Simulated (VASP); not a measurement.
# HfO2 in VASP: single point with PBE+D3(BJ)

Aim: the single point of HfO2 with PBE+D3(BJ).

Everything below comes from runs of VASP 6.6.1. Logs are shortened: lines on timing, memory, paths and dates and some standing lists are left out, and cuts for length are marked.

## Step 1: The cell of the first run

The cell holds a slab with vacuum, 3 atoms: a = 3.109 Å, b = 3.109 Å, c = 32.000 Å, α = 90.00°, β = 90.00°, γ = 120.00°.

## Step 2: Single point, PBE+D3(BJ)

The input, POSCAR:

```
HfO2
1.0
    3.1087886583      0.0000000000      0.0000000000
   -1.5543943291      2.6922899531      0.0000000000
    0.0000000000      0.0000000000     32.0000000000
Hf O
1 2
Direct
    0.0000000000      0.0000000000      0.5000000000
    0.3333333333      0.6666666667      0.5364265741
    0.3333333333      0.6666666667      0.4635734259
```

The input, INCAR.step1:

```
PREC = Accurate
ENCUT = 520
EDIFF = 1E-6
ISMEAR = 0
SIGMA = 0.02
LREAL = F
LASPH = T
NELM = 120
ALGO = Normal
ISIF = 2
LWAVE = F
LCHARG = T
LMAXMIX = 4
LDIPOL = T
IDIPOL = 3
DIPOL = 0.5 0.5 0.500
GGA = PE
IVDW = 12
NBANDS = 18
GGA_COMPAT = F
NEDOS = 2001
LORBIT = 11
NELMDL = -8
```

The input, KPOINTS.step1:

```
Automatic mesh
0
Gamma
  12 12 1
```

The input, INCAR.step2:

```
PREC = Accurate
ENCUT = 520
EDIFF = 1E-6
ISMEAR = -5
SIGMA = 0.02
LREAL = F
LASPH = T
NELM = 120
ALGO = Normal
ISIF = 2
LWAVE = F
LCHARG = F
LMAXMIX = 4
LDIPOL = T
IDIPOL = 3
DIPOL = 0.5 0.5 0.500
GGA = PE
IVDW = 12
LORBIT = 11
NEDOS = 1001
ICHARG = 11
GGA_COMPAT = F
NELMDL = -8
```

The input, KPOINTS.step2:

```
Automatic mesh
0
Gamma
  18 18 1
```

Potentials or basis: VASP PAW PBE potentials, release 64 (Hf_pv, O).

Started as:

```bash
$ cat potpaw_PBE.64/Hf_pv/POTCAR potpaw_PBE.64/O/POTCAR > POTCAR
$ cp INCAR.step1 INCAR
$ cp KPOINTS.step1 KPOINTS
$ mpirun -np 1 vasp_std > vasp.out
$ cp INCAR.step2 INCAR
$ cp KPOINTS.step2 KPOINTS
$ mpirun -np 1 vasp_std > vasp.out
```

OUTCAR:

```text
PREC = Accurate
   ENCUT = 520
   EDIFF = 1E-6
   ISMEAR = -5
   LREAL = F
   LASPH = T
   NELM = 120
   ISIF = 2
   GGA = PE
   IVDW = 12
   LORBIT = 11
   ICHARG = 11
   NELMDL = -8
 IVDW          = 12

 ion  position               nearest neighbor table
   1  0.000  0.000  0.500-   2 2.14   3 2.14   2 2.14   3 2.14   2 2.14   3 2.14
   2  0.333  0.667  0.536-   1 2.14   1 2.14   1 2.14
   3  0.333  0.667  0.464-   1 2.14   1 2.14   1 2.14

  LATTYP: Found a hexagonal cell.
 ALAT       =     3.1087886583
 C/A-ratio  =    10.2933983353

  Lattice vectors:

 A1 = (   3.1087886583,   0.0000000000,   0.0000000000)
 A2 = (  -1.5543943291,   2.6922899531,   0.0000000000)
 A3 = (   0.0000000000,   0.0000000000,  32.0000000000)

Analysis of symmetry for initial positions (statically):
=====================================================================
 Subroutine PRICEL returns:
 Original cell was already a primitive cell.

 Routine SETGRP: Setting up the symmetry group for a
 hexagonal supercell.

 Subroutine GETGRP returns: Found 12 space group operations
 (whereof 12 operations were pure point group operations)
 out of a pool of 24 trial point group operations.

The static configuration has the point symmetry D_3h.

Analysis of symmetry for dynamics (positions and initial velocities):
=====================================================================
 Subroutine PRICEL returns:
 Original cell was already a primitive cell.

 Routine SETGRP: Setting up the symmetry group for a
 hexagonal supercell.

 Subroutine GETGRP returns: Found 12 space group operations
 (whereof 12 operations were pure point group operations)
 out of a pool of 24 trial point group operations.

The dynamic configuration has the point symmetry D_3h.

 Subroutine INISYM returns: Found 12 space group operations
 (whereof 12 operations are pure point group operations),
 and found     1 'primitive' translations

----------------------------------------------------------------------------------------

                                     Primitive cell

  volume of cell :     267.8323

  direct lattice vectors                    reciprocal lattice vectors
     3.108788658  0.000000000  0.000000000     0.321668698  0.185715509  0.000000000
    -1.554394329  2.692289953  0.000000000     0.000000000  0.371431019  0.000000000
     0.000000000  0.000000000 32.000000000     0.000000000  0.000000000  0.031250000

  length of vectors
     3.108788658  3.108788658 32.000000000     0.371431019  0.371431019  0.031250000

  position of ions in fractional coordinates (direct lattice)
     0.000000000  0.000000000  0.500000000
     0.333333333  0.666666667  0.536426574
     0.333333333  0.666666667  0.463573426

  ion indices of the primitive-cell ions
   primitive index   ion index
                 1           1
                 2           2
                 3           3

----------------------------------------------------------------------------------------

 KPOINTS: Automatic mesh

Automatic generation of k-mesh.
 Grid dimensions read from file:
 generate k-points for:   18   18    1

 Generating k-lattice:

  Cartesian coordinates                     Fractional coordinates (reciprocal lattice)
     0.017870483  0.010317528  0.000000000     0.055555556  0.000000000  0.000000000
     0.000000000  0.020635057  0.000000000     0.000000000  0.055555556  0.000000000
     0.000000000  0.000000000  0.031250000     0.000000000  0.000000000  1.000000000

  Length of vectors
     0.020635057  0.020635057  0.031250000

  Shift w.r.t. Gamma in fractional coordinates (k-lattice)
     0.000000000  0.000000000  0.000000000

 TETIRR: Found    169 inequivalent tetrahedra from     1944

 Subroutine IBZKPT returns following result:
 ===========================================

 Found     37 irreducible k-points:

 Following reciprocal coordinates:
            Coordinates               Weight
  0.000000  0.000000  0.000000      1.000000
  0.055556  0.000000  0.000000      6.000000
  0.111111  0.000000  0.000000      6.000000
  0.166667  0.000000  0.000000      6.000000
  0.222222  0.000000  0.000000      6.000000
  0.277778 -0.000000  0.000000      6.000000
[... 16 lines left out ...]
  0.333333  0.111111  0.000000     12.000000
  0.388889  0.111111  0.000000     12.000000
 [... further k-points ...]
   k-points           NKPTS =     37   k-points in BZ     NKDIM =     37   number of bands    NBANDS=     15
   number of dos      NEDOS =   1001   number of ions     NIONS =      3
   total plane-waves  NPLWV = 138240
   dimension x,y,z NGX =    24 NGY =   24 NGZ =  240
   dimension x,y,z NGXF=    48 NGYF=   48 NGZF=  480
   ions per type =               1   2
   NGX,Y,Z   is equivalent  to a cutoff of  12.83, 12.83, 12.47 a.u.
   NGXF,Y,Z  is equivalent  to a cutoff of  25.67, 25.67, 24.94 a.u.
 SYSTEM =  unknown system
   PREC   = accura    normal or accurate (medium, high low for compatibility)
   ISTART =      0    job   : 0-new  1-cont  2-samecut
   ICHARG =     11    charge: 1-file 2-atom 10-const
   ISPIN  =      1    spin polarized calculation?
   LNONCOLLINEAR =      F non collinear calculations
   LSORBIT =      F    spin-orbit coupling
   LASPH  =      T    aspherical Exc in radial PAW
   ENCUT  =  520.0 eV  38.22 Ry    6.18 a.u.   5.78  5.78 59.50*2*pi/ulx,y,z
   NELM   =    120;   NELMIN=  2; NELMDL= -8     # of ELM steps
   EDIFF  = 0.1E-05   stopping-criterion for ELM
   LREAL  =      F    real-space projection
   EDIFFG = 0.1E-04   stopping-criterion for IOM
   NSW    =      0    number of steps for IOM
   IBRION =     -1    ionic relax: 0-MD 1-quasi-New 2-CG
   NFREE  =      0    steps in history (QN), initial steepest desc. (CG)
   ISIF   =      2    stress and relaxation
   ISYM   =      2    0-nonsym 1-usesym 2-fastsym
   POTIM  = 0.5000    time-step for ionic-motion
   TEBEG  =    0.0;   TEEND  =   0.0 temperature during run
   PSTRESS=    0.0 pullay stress
   NELECT =      22.0000    total number of electrons
   NUPDOWN=      -1.0000    fix difference up-down
   EMIN   =  10.00;   EMAX   =-10.00  energy-range for DOS
   EFERMI =   0.00;   METHOD = LEGACY
   ISMEAR =    -5;   SIGMA  =   0.02  broadening in eV -4-tet -1-fermi 0-gaus
   EFERMI_NEDOS =   21; number of points for ismear=-14 and -15
   IALGO  =     38    algorithm
   IMIX   =      4    mixing-type and parameters
     AMIX     =   0.40;   BMIX     =  1.00
     AMIX_MAG =   1.60;   BMIX_MAG =  1.00
  volume/ion in A,a.u.               =      89.28       602.47
  Fermi-wavevector in a.u.,A,eV,Ry     =   0.711642  1.344808  6.890452  0.506434
  Thomas-Fermi vector in A             =   1.798807
   LORBIT       =     11    0 simple, 1 ext, 2 COOP (PROOUT), +10 PAW based schemes
   GGA     = PE    functional components
   LHFCALC =     F    Hartree Fock is set to
   AEXX    =    0.0000 exact exchange contribution
   IVDW    =    12    specifies the selected vdW correction
   LEPSILON=     F    determine dielectric tensor
   LRPA    =     F    only Hartree local field effects (RPA)
 non-spin polarized calculation
 Fermi weights with tetrahedron method with Bloechl corrections
  energy-cutoff  :      520.00
  volume of cell :      267.83
 maximum number of plane-waves:      7256
 NGX is ok and might be reduce to    24

 number of electron      22.0000007 magnetization

 dipolmoment           0.000000      0.000000      0.000000 electrons x Angstroem

 Free energy of the ion-electron system (eV)
  ---------------------------------------------------
  ext. energy  EPLUGINS =         0.00000000
  ---------------------------------------------------
  free energy    TOTEN  =       -28.14212557 eV

  energy without entropy =      -28.14212557  energy(sigma->0) =      -28.14212557

 E-fermi :  -6.6866     XC(G=0):  -1.8772

 val. band max:       -6.7043799277   @ k =   0.1667   0.1667   0.0000
 cond. band min:      -4.6702068751   @ k =   0.2778   0.2222   0.0000
 fundamental gap:      2.0341730526
 Fermi energy:        -6.6866298783

 k-point     1 :       0.0000    0.0000    0.0000
  band No.  band energies     occupation
      1     -36.6039      2.00000
      2     -36.2292      2.00000
      3     -36.2292      2.00000
      4     -24.4758      2.00000
      5     -22.4464      2.00000
      6     -11.1119      2.00000
      7      -9.7896      2.00000
      8      -9.7896      2.00000
      9      -8.4663      2.00000
     10      -8.4663      2.00000
     11      -6.9216      2.00000
     12      -3.1563      0.00000
     13      -1.3568      0.00000
     14      -0.5987      0.00000
     15      -0.5875      0.00000

 k-point     2 :       0.0556    0.0000    0.0000
  band No.  band energies     occupation
      1     -36.5967      2.00000
      2     -36.2619      2.00000
      3     -36.2353      2.00000
      4     -24.4348      2.00000
      5     -22.4631      2.00000
      6     -11.0603      2.00000
      7      -9.8823      2.00000
      8      -9.7442      2.00000
      9      -8.5144      2.00000
     10      -8.5061      2.00000
     11      -6.8921      2.00000
     12      -3.0723      0.00000
     13      -1.4736      0.00000
     14      -0.5795      0.00000
     15      -0.3807      0.00000

 k-point     3 :       0.1111    0.0000    0.0000
  band No.  band energies     occupation
      1     -36.5761      2.00000
      2     -36.3549      2.00000
      3     -36.2527      2.00000
      4     -24.3187      2.00000
      5     -22.5109      2.00000
      6     -10.9183      2.00000
      7     -10.1104      2.00000
      8      -9.6131      2.00000
      9      -8.6410      2.00000
     10      -8.6177      2.00000
     11      -6.8263      2.00000
     12      -3.0485      0.00000
     13      -1.4108      0.00000
     14      -0.5267      0.00000
     15      -0.3447      0.00000

 k-point     4 :       0.1667    0.0000    0.0000
  band No.  band energies     occupation
      1     -36.5442      2.00000
      2     -36.4936      2.00000
      3     -36.2794      2.00000
      4     -24.1466      2.00000
      5     -22.5841      2.00000
      6     -10.7681      2.00000
      7     -10.3206      2.00000
      8      -9.4120      2.00000
      9      -8.8126      2.00000
     10      -8.7803      2.00000
     11      -6.7666      2.00000
     12      -3.3367      0.00000
     13      -0.8546      0.00000
     14      -0.5266      0.00000
     15      -0.4178      0.00000
[... 307 lines left out ...]
 k-point    22 :       0.2778    0.1111    0.0000
  band No.  band energies     occupation
      1     -36.9787      2.00000
      2     -36.4349      2.00000
      3     -36.4112      2.00000
      4     -23.5017      2.00000
      5     -22.8807      2.00000
      6     -11.0357      2.00000
      7      -9.9117      2.00000
      8      -9.7774      2.00000
      9      -8.8424      2.00000
     10      -8.6591      2.00000
     11      -6.7439      2.00000
     12      -4.4393      0.00000
     13      -0.1808      0.00000
     14      -0.1614      0.00000
     15       0.4375      0.00000

 k-point    23 :       0.3333    0.1111    0.0000
  band No.  band energies     occupation
      1     -37.0842      2.00000
      2     -36.4694      2.00000
      3     -36.3799      2.00000
      4     -23.3673      2.00000
      5     -22.9486      2.00000
      6     -11.0719      2.00000
      7     -10.1255      2.00000
      8      -9.6065      2.00000
      9      -8.8589      2.00000
     10      -8.5336      2.00000
     11      -6.7761      2.00000
     12      -4.4884      0.00000
     13      -0.4027      0.00000
     14       0.0813      0.00000
     15       0.7902      0.00000

 k-point    24 :       0.3889    0.1111    0.0000
  band No.  band energies     occupation
      1     -37.1518      2.00000
      2     -36.4918      2.00000
      3     -36.3594      2.00000
      4     -23.2823      2.00000
      5     -22.9928      2.00000
      6     -11.0704      2.00000
      7     -10.2614      2.00000
      8      -9.5266      2.00000
      9      -8.8681      2.00000
     10      -8.4591      2.00000
     11      -6.8006      2.00000
     12      -4.4379      0.00000
     13      -0.6206      0.00000
     14       0.2654      0.00000
     15       1.0712      0.00000

 [... further k-points ...]

------------------------ aborting loop because EDIFF is reached ----------------------------------------

 vacuum level on the upper side and lower side of the slab       (xc-potential included)        -0.007        -0.007

 Edisp (eV)   -0.34386

 E8    (eV) :    -0.1565

  FORCE on cell =-STRESS in cart. coord.  units (eV):
  Direction    XX          YY          ZZ          XY          YZ          ZX
  --------------------------------------------------------------------------------------
  -------------------------------------------------------------------------------------
  Total      -0.49333    -0.49333    -0.39814    -0.00000     0.00000    -0.00000
  in kB      -2.95110    -2.95110    -2.38168    -0.00000     0.00000    -0.00000
  external pressure =       -2.76 kB  Pullay stress =        0.00 kB

 VOLUME and BASIS-vectors are now :
 -----------------------------------------------------------------------------
  energy-cutoff  :      520.00
  volume of cell :      267.83
      direct lattice vectors                 reciprocal lattice vectors
     3.108788658  0.000000000  0.000000000     0.321668698  0.185715509  0.000000000
    -1.554394329  2.692289953  0.000000000     0.000000000  0.371431019  0.000000000
     0.000000000  0.000000000 32.000000000     0.000000000  0.000000000  0.031250000

 POSITION                                       TOTAL-FORCE (eV/Angst)
 -----------------------------------------------------------------------------------
      0.00000      0.00000     16.00000        -0.000000      0.000000      0.000000
     -0.00000      1.79486     17.16565         0.000000     -0.000000     -0.145940
     -0.00000      1.79486     14.83435         0.000000     -0.000000      0.145940
 -----------------------------------------------------------------------------------
    total drift:                                0.001850     -0.001068      0.000000

  FREE ENERGIE OF THE ION-ELECTRON SYSTEM (eV)
  ---------------------------------------------------
  free  energy   TOTEN  =       -28.4859896214 eV

  energy  without entropy=      -28.4859896214  energy(sigma->0) =      -28.48598962

 vacuum level on the upper side and lower side of the slab         1.491         1.491

 total charge

# of ion       s       p       d       tot
------------------------------------------
    1        0.324   6.606   1.569   8.499
    2        1.570   3.451   0.000   5.021
    3        1.570   3.451   0.000   5.021
--------------------------------------------------
tot          3.464  13.508   1.569  18.540
```

It took 5.4 min on 1 thread of Intel Xeon 8481C, shared host; peak memory 0.43 GiB.

Results:

| Property | Result |
| --- | --- |
| Valence electrons inside the program's atomic spheres | Hf 8.50; O 5.02 |
| Dispersion energy per atom | -0.115 eV |

Levels at points of the mesh, in eV from the valence-band top:
| k point | band 7 | band 8 | band 9 | band 10 | band 11 | band 12 | band 13 | band 14 | band 15 |
| --- | --- | --- | --- | --- | --- | --- | --- | --- | --- |
| (0.00, 0.00, 0.00) | -3.09 | -3.09 | -1.76 | -1.76 | -0.22 | 3.55 | 5.35 | 6.11 | 6.12 |
| (0.50, 0.00, 0.00) | -2.92 | -2.85 | -2.78 | -1.60 | -0.09 | 2.45 | 6.40 | 6.90 | 7.51 |

Caveat: spin-orbit coupling is left out, which moves the levels of the heavy elements.
